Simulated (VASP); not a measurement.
# Rh (Im-3m) in VASP: further runs

Runs on Rh. Level: PBEsol. Tasks: single point.

Everything below comes from runs of VASP 6.6.1. Logs are shortened: lines on timing, memory, paths and dates and some standing lists are left out, and cuts for length are marked.

**1. The cell of the first run**

The structure is cubic, space group Im-3m (No. 229). The conventional cell has a = 3.101 Å, b = 3.101 Å, c = 3.101 Å, α = 90.00°, β = 90.00°, γ = 90.00°. Within 3.5 Å of Rh (site symmetry m-3m) lie 14 Rh at 2.69 to 3.10 Å.

This isn't the form of Rh at room conditions, which is fcc.

**2. Single point, PBEsol (Zr replaced by Rh, lengths x 0.887, strained)**

The input, INCAR:

```
SYSTEM = Rh
ALGO = Normal
EDIFF = 1E-6
ENCUT = 500
GGA = PS
GGA_COMPAT = .False.
ISIF = 2
ISMEAR = 0
LASPH = .True.
LCHARG = .False.
LREAL = .False.
LWAVE = .False.
NBANDS = 14
NELM = 120
PREC = Accurate
SIGMA = 0.1
```

The input, KPOINTS:

```
k-points
0
Gamma
  8 8 8
  0 0 0
```

The input, POSCAR:

```
Rh
1.0
   -1.5503774062      1.5503774062      1.5503774062
    1.5503774062     -1.5503774062      1.5503774062
    1.5503774062      1.5503774062     -1.5503774062
Rh
1
Direct
    0.0000000000      0.0000000000      0.0000000000
```

Potentials or basis: VASP PAW PBE potentials, release 64 (Rh_pv).

Started as:

```console
cat potpaw_PBE.64/Rh_pv/POTCAR > POTCAR
mpirun -np 1 vasp_std > vasp.out
```

OUTCAR:

```text
SYSTEM = Rh
   EDIFF = 1E-6
   ENCUT = 500
   GGA = PS
   ISIF = 2
   ISMEAR = 0
   LASPH = .True.
   LREAL = .False.
   NELM = 120
   PREC = Accurate

 ion  position               nearest neighbor table
   1  0.000  0.000  0.000-

  LATTYP: Found a body centered cubic cell.
 ALAT       =     3.1007548124

  Lattice vectors:

 A1 = (  -1.5503774062,   1.5503774062,   1.5503774062)
 A2 = (   1.5503774062,  -1.5503774062,   1.5503774062)
 A3 = (   1.5503774062,   1.5503774062,  -1.5503774062)

Analysis of symmetry for initial positions (statically):
=====================================================================
 Subroutine PRICEL returns:
 Original cell was already a primitive cell.

 Routine SETGRP: Setting up the symmetry group for a
 body centered cubic supercell.

 Subroutine GETGRP returns: Found 48 space group operations
 (whereof 48 operations were pure point group operations)
 out of a pool of 48 trial point group operations.

The static configuration has the point symmetry O_h .

Analysis of symmetry for dynamics (positions and initial velocities):
=====================================================================
 Subroutine PRICEL returns:
 Original cell was already a primitive cell.

 Routine SETGRP: Setting up the symmetry group for a
 body centered cubic supercell.

 Subroutine GETGRP returns: Found 48 space group operations
 (whereof 48 operations were pure point group operations)
 out of a pool of 48 trial point group operations.

The dynamic configuration has the point symmetry O_h .

 Subroutine INISYM returns: Found 48 space group operations
 (whereof 48 operations are pure point group operations),
 and found     1 'primitive' translations

----------------------------------------------------------------------------------------

                                     Primitive cell

  volume of cell :      14.9064

  direct lattice vectors                    reciprocal lattice vectors
    -1.550377406  1.550377406  1.550377406     0.000000000  0.322502120  0.322502120
     1.550377406 -1.550377406  1.550377406     0.322502120  0.000000000  0.322502120
     1.550377406  1.550377406 -1.550377406     0.322502120  0.322502120  0.000000000

  length of vectors
     2.685332438  2.685332438  2.685332438     0.456086872  0.456086872  0.456086872

  position of ions in fractional coordinates (direct lattice)
     0.000000000  0.000000000  0.000000000

  ion indices of the primitive-cell ions
   primitive index   ion index
                 1           1

----------------------------------------------------------------------------------------

 KPOINTS: k-points

Automatic generation of k-mesh.
 Grid dimensions read from file:
 generate k-points for:    8    8    8

 Generating k-lattice:

  Cartesian coordinates                     Fractional coordinates (reciprocal lattice)
     0.000000000  0.040312765  0.040312765     0.125000000  0.000000000  0.000000000
     0.040312765  0.000000000  0.040312765     0.000000000  0.125000000  0.000000000
     0.040312765  0.040312765  0.000000000     0.000000000  0.000000000  0.125000000

  Length of vectors
     0.057010859  0.057010859  0.057010859

  Shift w.r.t. Gamma in fractional coordinates (k-lattice)
     0.000000000  0.000000000  0.000000000

 Subroutine IBZKPT returns following result:
 ===========================================

 Found     29 irreducible k-points:

 Following reciprocal coordinates:
            Coordinates               Weight
  0.000000  0.000000  0.000000      1.000000
  0.125000  0.000000  0.000000     12.000000
  0.250000  0.000000  0.000000     12.000000
  0.375000  0.000000  0.000000     12.000000
  0.500000  0.000000  0.000000      6.000000
  0.125000  0.125000  0.000000     24.000000
[... 16 lines left out ...]
 -0.250000  0.250000  0.250000      6.000000
 -0.375000  0.375000  0.250000     24.000000
 [... further k-points ...]
   k-points           NKPTS =     29   k-points in BZ     NKDIM =     29   number of bands    NBANDS=     14
   number of dos      NEDOS =    301   number of ions     NIONS =      1
   total plane-waves  NPLWV =   8000
   dimension x,y,z NGX =    20 NGY =   20 NGZ =   20
   dimension x,y,z NGXF=    40 NGYF=   40 NGZF=   40
   ions per type =               1
   NGX,Y,Z   is equivalent  to a cutoff of  12.38, 12.38, 12.38 a.u.
   NGXF,Y,Z  is equivalent  to a cutoff of  24.76, 24.76, 24.76 a.u.
 SYSTEM =  Rh
   PREC   = accura    normal or accurate (medium, high low for compatibility)
   ISTART =      0    job   : 0-new  1-cont  2-samecut
   ICHARG =      2    charge: 1-file 2-atom 10-const
   ISPIN  =      1    spin polarized calculation?
   LNONCOLLINEAR =      F non collinear calculations
   LSORBIT =      F    spin-orbit coupling
   LASPH  =      T    aspherical Exc in radial PAW
   ENCUT  =  500.0 eV  36.75 Ry    6.06 a.u.   4.90  4.90  4.90*2*pi/ulx,y,z
   NELM   =    120;   NELMIN=  2; NELMDL= -5     # of ELM steps
   EDIFF  = 0.1E-05   stopping-criterion for ELM
   LREAL  =      F    real-space projection
   EDIFFG = 0.1E-04   stopping-criterion for IOM
   NSW    =      0    number of steps for IOM
   IBRION =     -1    ionic relax: 0-MD 1-quasi-New 2-CG
   NFREE  =      0    steps in history (QN), initial steepest desc. (CG)
   ISIF   =      2    stress and relaxation
   ISYM   =      2    0-nonsym 1-usesym 2-fastsym
   POTIM  = 0.5000    time-step for ionic-motion
   TEBEG  =    0.0;   TEEND  =   0.0 temperature during run
   PSTRESS=    0.0 pullay stress
   NELECT =      15.0000    total number of electrons
   NUPDOWN=      -1.0000    fix difference up-down
   EMIN   =  10.00;   EMAX   =-10.00  energy-range for DOS
   EFERMI =   0.00;   METHOD = LEGACY
   ISMEAR =     0;   SIGMA  =   0.10  broadening in eV -4-tet -1-fermi 0-gaus
   EFERMI_NEDOS =   21; number of points for ismear=-14 and -15
   IALGO  =     38    algorithm
   IMIX   =      4    mixing-type and parameters
     AMIX     =   0.40;   BMIX     =  1.00
     AMIX_MAG =   1.60;   BMIX_MAG =  1.00
  volume/ion in A,a.u.               =      14.91       100.59
  Fermi-wavevector in a.u.,A,eV,Ry     =   1.640519  3.100131 36.617376  2.691301
  Thomas-Fermi vector in A             =   2.731143
   LORBIT       =      0    0 simple, 1 ext, 2 COOP (PROOUT), +10 PAW based schemes
   GGA     = PS    functional components
   LHFCALC =     F    Hartree Fock is set to
   AEXX    =    0.0000 exact exchange contribution
   IVDW    =     0    specifies the selected vdW correction
   LEPSILON=     F    determine dielectric tensor
   LRPA    =     F    only Hartree local field effects (RPA)
 non-spin polarized calculation
 Gauss-broadening in eV      SIGMA  =   0.10
  energy-cutoff  :      500.00
  volume of cell :       14.91
 maximum number of plane-waves:       386
   NGX =  9   NGY =  9   NGZ =  9

 number of electron      15.0000009 magnetization

 Free energy of the ion-electron system (eV)
  ---------------------------------------------------
  ext. energy  EPLUGINS =         0.00000000
  ---------------------------------------------------
  free energy    TOTEN  =        -7.69650305 eV

  energy without entropy =       -7.68205165  energy(sigma->0) =       -7.68927735

 E-fermi :  10.1750     XC(G=0): -13.6880

 val. band max:       10.1572735852   @ k =   0.2500   0.2500   0.2500
 cond. band min:      10.1933175850   @ k =  -0.3750  -0.3750   0.1250
 fundamental gap:      0.0360439998
 Fermi energy:        10.1750347606

 k-point     1 :       0.0000    0.0000    0.0000
  band No.  band energies     occupation
      1     -35.7215      2.00000
      2     -35.7215      2.00000
      3     -35.7215      2.00000
      4       2.8740      2.00000
      5       7.5275      2.00000
      6       7.5275      2.00000
      7       7.5275      2.00000
      8       9.7910      2.00000
      9       9.7910      2.00000
     10      28.4930      0.00000
     11      28.4930      0.00000
     12      28.4930      0.00000
     13      31.2063      0.00000
     14      37.7715      0.00000

 k-point     2 :       0.1250    0.0000    0.0000
  band No.  band energies     occupation
      1     -35.8070      2.00000
      2     -35.7502      2.00000
      3     -35.7213      2.00000
      4       3.4696      2.00000
      5       7.3006      2.00000
      6       7.5180      2.00000
      7       7.9982      2.00000
      8       9.5506      2.00000
      9       9.8099      2.00000
     10      28.3888      0.00000
     11      28.5633      0.00000
     12      29.3211      0.00000
     13      31.2044      0.00000
     14      34.9410      0.00000

 k-point     3 :       0.2500    0.0000    0.0000
  band No.  band energies     occupation
      1     -36.0102      2.00000
      2     -35.8190      2.00000
      3     -35.7210      2.00000
      4       4.7249      2.00000
      5       6.7921      2.00000
      6       7.7101      2.00000
      7       9.2712      2.00000
      8       9.4116      2.00000
      9       9.8900      1.99994
     10      25.8267      0.00000
     11      27.3035      0.00000
     12      31.2030      0.00000
     13      31.4385      0.00000
     14      33.2479      0.00000
[... 324 lines left out ...]
 k-point    23 :      -0.2500    0.2500    0.2500
  band No.  band energies     occupation
      1     -36.0171      2.00000
      2     -35.9231      2.00000
      3     -35.9231      2.00000
      4       6.0740      2.00000
      5       7.0558      2.00000
      6       8.2066      2.00000
      7       8.2066      2.00000
      8       9.1764      2.00000
      9      11.4070      0.00000
     10      26.8472      0.00000
     11      27.4570      0.00000
     12      27.4570      0.00000
     13      27.8516      0.00000
     14      31.2099      0.00000

 k-point    24 :      -0.3750    0.3750    0.2500
  band No.  band energies     occupation
      1     -36.1475      2.00000
      2     -35.9958      2.00000
      3     -35.9366      2.00000
      4       6.0073      2.00000
      5       6.4441      2.00000
      6       8.2121      2.00000
      7       8.8706      2.00000
      8      10.5305      0.00000
      9      13.4802      0.00000
     10      22.4820      0.00000
     11      24.8329      0.00000
     12      27.0504      0.00000
     13      29.3971      0.00000
     14      31.2078      0.00000

 [... further k-points ...]

------------------------ aborting loop because EDIFF is reached ----------------------------------------

  FORCE on cell =-STRESS in cart. coord.  units (eV):
  Direction    XX          YY          ZZ          XY          YZ          ZX
  --------------------------------------------------------------------------------------
  -------------------------------------------------------------------------------------
  Total       -1.4771334     -1.4771334     -1.4771334      0.0000000      0.0000000     -0.0000000
  in kB     -158.7661876   -158.7661876   -158.7661876      0.0000000      0.0000000     -0.0000000
  external PRESSURE =    -158.7661876 kB  Pullay stress =       0.0000000 kB

 VOLUME and BASIS-vectors are now :
 -----------------------------------------------------------------------------
  energy-cutoff  :      500.00
  volume of cell :       14.91
      direct lattice vectors                 reciprocal lattice vectors
    -1.550377406  1.550377406  1.550377406     0.000000000  0.322502120  0.322502120
     1.550377406 -1.550377406  1.550377406     0.322502120  0.000000000  0.322502120
     1.550377406  1.550377406 -1.550377406     0.322502120  0.322502120  0.000000000

 POSITION                                       TOTAL-FORCE (eV/Angst)
 -----------------------------------------------------------------------------------
      0.00000      0.00000      0.00000        -0.000000     -0.000000     -0.000000
 -----------------------------------------------------------------------------------
    total drift:                                0.000000     -0.000000      0.000000

  FREE ENERGIE OF THE ION-ELECTRON SYSTEM (eV)
  ---------------------------------------------------
  free  energy   TOTEN  =        -7.6965030533 eV

  energy  without entropy=       -7.6820516496  energy(sigma->0) =       -7.68927735
```

Wall time 9 s (1 thread of Intel Xeon 8259CL, shared host); peak memory 0.13 GiB.

What came out:

* Free energy: -7.6965 eV
* Pressure: -15.9 GPa
* Band gap on the k mesh: zero (an odd number of electrons rules out a gap without spin polarisation)

Levels at points of the mesh, in eV from the Fermi level:
| k point | band 4 | band 5 | band 6 | band 7 | band 8 | band 9 | band 10 | band 11 | band 12 | band 13 |
| --- | --- | --- | --- | --- | --- | --- | --- | --- | --- | --- |
| (0.00, 0.00, 0.00) | -7.30 | -2.65 | -2.65 | -2.65 | -0.38 | -0.38 | 18.32 | 18.32 | 18.32 | 21.03 |
| (0.50, 0.00, 0.00) | -5.35 | -4.03 | -0.46 | -0.08 | 1.30 | 1.45 | 8.65 | 14.43 | 17.71 | 21.03 |
| (0.50, 0.50, 0.50) | -5.28 | -5.28 | 0.99 | 0.99 | 0.99 | 9.09 | 9.09 | 9.09 | 18.21 | 18.29 |

Caveat: the cell differs from its parent crystal (Zr replaced by Rh, lengths x 0.887, strained); the cell stands under tension; the PAW data sets were made with another functional, which shifts forces and pressure a little.

[end of part 1 of 2]

The gap in the log of VASP goes by the Fermi energy; the results here count the filled bands.